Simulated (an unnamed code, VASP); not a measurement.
## One calculation of Cl, two programs

```
Cl
1.0
     2.31943    0.00000    0.00000
     0.00000    3.64004    0.00000
     0.00000    0.00000    3.65263
Cl
1
Direct
  0.00000 0.00000 0.50000
```

Alike in both runs: functional PBE; k mesh 24 × 16 × 12; occupations gaussian, width 0.1 eV; no spin polarisation.

The unnamed code relaxed the structure, and its values are those at the end. VASP's run is a single point on that final structure, the one shown.

|  | VASP | unnamed code |
| --- | --- | --- |
| version | VASP 6.6.1 | unnamed code |
| potentials or method | VASP PAW PBE potentials, release 64 (Cl) | scalar-relativistic, plane waves, PAW |
| plane-wave cutoff (eV) | 500 | 420 |
| valence electrons in the cell | 7 | 7 |

|  | VASP | unnamed code | unnamed code less VASP |
| --- | --- | --- | --- |
| gap on the k mesh at the Fermi level (eV) | none | none | - |
| pressure (GPa) | -0.1 | 0.0 | +0.15 |

A gap of «none» marks a metal or a gap that the smearing closes.

Cost of the runs:

- unnamed code: 196 s of wall time on 1 thread of an Intel Xeon at 2.7 GHz, started by `dft run input.yaml --threads 1 --pin off --max-ram 2560MiB --backend cpu --events-out ev --progress --plain --runs-dir out`.

Each time is that of a single run on a host shared with other jobs, which can slow it. The unnamed code's time covers its whole relaxation, of 12 steps. The unnamed code was a development build.
